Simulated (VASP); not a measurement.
Runs of VASP 6.6.1 on ScAlN2. Symmetry: R-3m, No. 166, trigonal system. The conventional cell has a = 3.037 Å, b = 3.037 Å, c = 14.746 Å, α = 90.00°, β = 90.00°, γ = 120.00°. Within 2.9 Å of Sc (site symmetry -3m) lie 6 N at 2.20 Å. Al (site symmetry -3m) has 6 N at 2.09 Å within 2.8 Å. N (site symmetry 3m) has 3 Al at 2.09 Å and 3 Sc at 2.20 Å and 3 N at 2.86 Å within 2.9 Å. 

```tsv
level	potentials or basis	k mesh	cutoff (eV)	gap on the mesh (eV)	pressure (GPa)	largest force (eV/Å)
r2SCAN	VASP PAW PBE potentials, release 64 (Sc_sv, Al, N)	4 × 4 × 4	660	(c)	1.1	0.12
PBE	VASP PAW PBE potentials, release 64 (Sc_sv, Al, N)	8 × 8 × 8	600	(a)	4.1	0.02
LDA	VASP PAW LDA potentials, release 64 (Sc_sv, Al, N)	4 × 4 × 4	600	0.60	-6.8	0.11
PBE	VASP PAW PBE potentials, release 64 (Sc_sv, Al, N)	6 × 6 × 6	600	0.73	(b)	0.03
PBEsol	VASP PAW PBE potentials, release 64 (Sc_sv, Al, N)	4 × 4 × 4	600	0.63	-1.4	0.09
```

Alike in all rows: task single point; no spin polarisation; cell as given; smearing gaussian 0.01 eV.

**Question.** Estimate the missing entries.

**Answer.** (a) 0.74; (b) 4.2; (c) 1.16.

Caveats: some runs use coarse meshes; semilocal functionals underestimate gaps, and a narrow one can read as zero (at least some runs); the PAW data sets were made with another functional, which shifts forces and pressure a little (at least some runs); the cell stands under pressure (at least some runs).

A k mesh can miss the band edges.

Wall-clock times with 4 atoms in the input: PBEsol single point, 39 s; LDA single point, 60 s; PBE single point (2 runs), 82 s to 2.6 min each; r2SCAN single point, 3.6 min. They ran on one MPI rank of Intel Xeon (Emerald Rapids) or Intel Xeon 8481C. Launch command: `mpirun -np 1 vasp_std > vasp.out`. Each time covers all that its run computed. The hosts were shared with other jobs.
